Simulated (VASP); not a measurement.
# Zr (P6_3/mmc) in VASP: a series of runs

The runs below take Zr through electric field gradients, with PBEsol.

Program: VASP 6.6.1. These are calculated values, not measurements. Logs are shortened: lines on timing, memory, paths and dates and some standing lists are left out, and cuts for length are marked.

**1. The cell of the first run**

It takes space group P6_3/mmc (No. 194, hexagonal). Conventional cell: a = 3.135 Å, b = 3.135 Å, c = 5.147 Å, α = 90.00°, β = 90.00°, γ = 120.00°. Within 4.1 Å of Zr (site symmetry -6m2) lie 12 Zr at 3.14 to 3.15 Å.

**2. Electric field gradients, PBEsol (equal xx and yy strain of -3 %)**

INCAR

```
ALGO = Normal
EDIFF = 1E-8
ENCUT = 400
GGA = PS
GGA_COMPAT = False
ISIF = 2
ISMEAR = -1
LASPH = True
LCHARG = False
LEFG = True
LREAL = False
LWAVE = False
NBANDS = 19
NELM = 120
PREC = Accurate
SIGMA = 0.08
```

KPOINTS

```
k-points
0
Gamma
  13 13 7
```

POSCAR

```
Zr
1.0
    3.1350382758      0.0000000000      0.0000000000
   -1.5675191379      2.7150227886      0.0000000000
    0.0000000000      0.0000000000      5.1470000000
Zr
2
Direct
    0.3333333333      0.6666666667      0.2500000000
    0.6666666667      0.3333333333      0.7500000000
```

Potentials or basis: VASP PAW PBE potentials, release 64 (Zr_sv).

On the command line:

```bash
$ cat potpaw_PBE.64/Zr_sv/POTCAR > POTCAR
$ mpirun -np 1 vasp_std > vasp.out
```

OUTCAR:

```text
EDIFF = 1E-8
   ENCUT = 400
   GGA = PS
   ISIF = 2
   ISMEAR = -1
   LASPH = True
   LREAL = False
   NELM = 120
   PREC = Accurate

 ion  position               nearest neighbor table
   1  0.333  0.667  0.250-   2 3.15   2 3.15   2 3.15   2 3.15   2 3.15   2 3.15
   2  0.667  0.333  0.750-   1 3.15   1 3.15   1 3.15   1 3.15   1 3.15   1 3.15

  LATTYP: Found a hexagonal cell.
 ALAT       =     3.1350382758
 C/A-ratio  =     1.6417662393

  Lattice vectors:

 A1 = (   3.1350382758,   0.0000000000,   0.0000000000)
 A2 = (  -1.5675191379,   2.7150227886,   0.0000000000)
 A3 = (   0.0000000000,   0.0000000000,   5.1470000000)

Analysis of symmetry for initial positions (statically):
=====================================================================
 Subroutine PRICEL returns:
 Original cell was already a primitive cell.

 Routine SETGRP: Setting up the symmetry group for a
 hexagonal supercell.

 Subroutine GETGRP returns: Found 24 space group operations
 (whereof 12 operations were pure point group operations)
 out of a pool of 24 trial point group operations.

The static configuration has the point symmetry D_3d.
 The point group associated with its full space group is D_6h.

Analysis of symmetry for dynamics (positions and initial velocities):
=====================================================================
 Subroutine PRICEL returns:
 Original cell was already a primitive cell.

 Routine SETGRP: Setting up the symmetry group for a
 hexagonal supercell.

 Subroutine GETGRP returns: Found 24 space group operations
 (whereof 12 operations were pure point group operations)
 out of a pool of 24 trial point group operations.

The dynamic configuration has the point symmetry D_3d.
 The point group associated with its full space group is D_6h.

 Subroutine INISYM returns: Found 24 space group operations
 (whereof 12 operations are pure point group operations),
 and found     1 'primitive' translations

----------------------------------------------------------------------------------------

                                     Primitive cell

  volume of cell :      43.8097

  direct lattice vectors                    reciprocal lattice vectors
     3.135038276  0.000000000  0.000000000     0.318975372  0.184160517  0.000000000
    -1.567519138  2.715022789  0.000000000     0.000000000  0.368321034  0.000000000
[... 115 lines left out ...]
   LRPA    =     F    only Hartree local field effects (RPA)
 non-spin polarized calculation
  energy-cutoff  :      400.00
  volume of cell :       43.81
 maximum number of plane-waves:       806
   NGX = 11   NGY = 11   NGZ = 17

 number of electron      24.0000000 magnetization

 Free energy of the ion-electron system (eV)
  ---------------------------------------------------
  ext. energy  EPLUGINS =         0.00000000
  ---------------------------------------------------
  free energy    TOTEN  =       -18.16946917 eV

  energy without entropy =      -18.12440287  energy(sigma->0) =      -18.14693602

 E-fermi :   9.5309     XC(G=0): -11.4832

 val. band max:        9.5221533661   @ k =   0.3077   0.2308   0.2857
 cond. band min:       9.5369451713   @ k =   0.3077   0.3077   0.4286
 fundamental gap:      0.0147918052
 Fermi energy:         9.5308506183

 k-point     1 :       0.0000    0.0000    0.0000
  band No.  band energies     occupation
      1     -39.0521      2.00000
      2     -38.8732      2.00000
      3     -17.6853      2.00000
      4     -16.6255      2.00000
      5     -16.6255      2.00000
      6     -16.5227      2.00000
[... 505 lines left out ...]
      6     -16.6790      2.00000
[... 11 lines left out ...]
     18      11.9755      0.00000
     19      14.6510      0.00000

 [... further k-points ...]
[... 5 lines left out ...]
  --------------------------------------------------------------------------------------
  -------------------------------------------------------------------------------------
  Total        0.7637982      0.7637982      0.3660181      0.0000000      0.0000000      0.0000000
  in kB       27.9330720     27.9330720     13.3857487      0.0000000      0.0000000      0.0000000
  external PRESSURE =      23.0839643 kB  Pullay stress =       0.0000000 kB

 VOLUME and BASIS-vectors are now :
 -----------------------------------------------------------------------------
  energy-cutoff  :      400.00
  volume of cell :       43.81
      direct lattice vectors                 reciprocal lattice vectors
     3.135038276  0.000000000  0.000000000     0.318975372  0.184160517  0.000000000
    -1.567519138  2.715022789  0.000000000     0.000000000  0.368321034  0.000000000
     0.000000000  0.000000000  5.147000000     0.000000000  0.000000000  0.194287935

 POSITION                                       TOTAL-FORCE (eV/Angst)
 -----------------------------------------------------------------------------------
     -0.00000      1.81002      1.28675         0.000000     -0.000000      0.000000
      1.56752      0.90501      3.86025        -0.000000      0.000000      0.000000
 -----------------------------------------------------------------------------------
    total drift:                               -0.000000      0.000000     -0.000000

  FREE ENERGIE OF THE ION-ELECTRON SYSTEM (eV)
  ---------------------------------------------------
  free  energy   TOTEN  =       -18.1694691721 eV

  energy  without entropy=      -18.1244028709  energy(sigma->0) =      -18.14693602

 Electric field gradients (V/A^2)
---------------------------------------------------------------------
 ion       V_xx      V_yy      V_zz      V_xy      V_xz      V_yz
---------------------------------------------------------------------
   1     -13.147   -13.147    26.294    -0.000    -0.000    -0.000
   2     -13.147   -13.147    26.294    -0.000    -0.000    -0.000
---------------------------------------------------------------------

 Electric field gradients after diagonalization (V/A^2)
 (convention: |V_zz| > |V_xx| > |V_yy|)
----------------------------------------------------------------------
 ion       V_xx      V_yy      V_zz     asymmetry (V_yy - V_xx)/ V_zz
----------------------------------------------------------------------
   1     -13.147   -13.147    26.294       0.000
   2     -13.147   -13.147    26.294       0.000
----------------------------------------------------------------------

           NMR quadrupolar parameters

 Cq : quadrupolar parameter    Cq=e*Q*V_zz/h
 eta: asymmetry parameters     (V_yy - V_xx)/ V_zz
 Q  : nuclear electric quadrupole moment in mb (millibarn)
----------------------------------------------------------------------
 ion       Cq(MHz)       eta       Q (mb)
----------------------------------------------------------------------
   1       0.064       0.000       1.000
   2       0.064       0.000       1.000
----------------------------------------------------------------------
```

OSZICAR:

```text
N       E                     dE             d eps       ncg     rms          rms(c)
DAV:   1     0.179142623168E+03    0.17914E+03   -0.11695E+04  3232   0.104E+03
DAV:   2    -0.435254959857E+01   -0.18350E+03   -0.17989E+03  3761   0.330E+02
DAV:   3    -0.185507275103E+02   -0.14198E+02   -0.14089E+02  5699   0.630E+01
DAV:   4    -0.189012398028E+02   -0.35051E+00   -0.35009E+00  3816   0.101E+01
DAV:   5    -0.189093874157E+02   -0.81476E-02   -0.81464E-02  4584   0.119E+00    0.168E+01
DAV:   6    -0.182879306860E+02    0.62146E+00   -0.91693E-01  3476   0.724E+00    0.690E+00
DAV:   7    -0.181649324021E+02    0.12300E+00   -0.61022E-01  4619   0.509E+00    0.115E+00
DAV:   8    -0.181693380958E+02   -0.44057E-02   -0.35342E-02  4163   0.151E+00    0.228E-01
DAV:   9    -0.181694894682E+02   -0.15137E-03   -0.10999E-03  4246   0.279E-01    0.282E-02
DAV:  10    -0.181694671190E+02    0.22349E-04   -0.33604E-05  4257   0.378E-02    0.207E-02
DAV:  11    -0.181694695485E+02   -0.24295E-05   -0.67968E-06  3589   0.280E-02    0.207E-03
DAV:  12    -0.181694694460E+02    0.10244E-06   -0.26985E-07  4627   0.296E-03    0.204E-03
DAV:  13    -0.181694692111E+02    0.23496E-06   -0.30376E-08  3066   0.145E-03    0.662E-04
DAV:  14    -0.181694691677E+02    0.43339E-07   -0.67414E-09  2004   0.911E-04    0.121E-04
DAV:  15    -0.181694691721E+02   -0.43510E-08   -0.64247E-10  1959   0.180E-04
   1 F= -.18169469E+02 E0= -.18146936E+02  d E =-.450663E-01
```

stdout:

```text
POSCAR found type information on POSCAR Zr
 POSCAR found :  1 types and       2 ions
 scaLAPACK will be used
 -----------------------------------------------------------------------------
|                                                                             |
|                                                                             |
|     You enforced a specific xc type in the INCAR file but a different       |
|     I HOPE YOU KNOW WHAT YOU ARE DOING!                                     |
|                                                                             |
 -----------------------------------------------------------------------------

 LDA part: xc-table for (Slater+PW92), standard interpolation
 POSCAR, INCAR and KPOINTS ok, starting setup
 FFT: planning ... GRIDC
 FFT: planning ... GRID_SOFT
 FFT: planning ... GRID
 WAVECAR not read
 entering main loop
ion   1

ion   2
```

It took 41 s on 1 thread of Intel Xeon 8481C, shared host; peak memory 0.16 GiB.

What came out:

- Free energy: -18.1695 eV
- Pressure: 2.3 GPa
- Band gap on the k mesh: zero (bands 12 and 13 overlap by 1.10 eV)
- Largest electric field gradient by atom: Zr +26.3 V/Å²

Stress tensor (GPa, compression positive):
```
2.79 0.00 0.00
0.00 2.79 0.00
0.00 0.00 1.34
```

Electric field gradients, principal values (V/Å²):
```csv
atom,least,middle,greatest (by size)
1 Zr,-13.147,-13.147,26.294
2 Zr,-13.147,-13.147,26.294
```

Caveat: the cell differs from its parent crystal (equal xx and yy strain of -3 %); without QUAD_EFG the Cq values of the log hold for a quadrupole moment of 1 mb, not for the nuclei; the PAW data sets were made with another functional, which shifts forces and pressure a little.

[end of part 1 of 2]
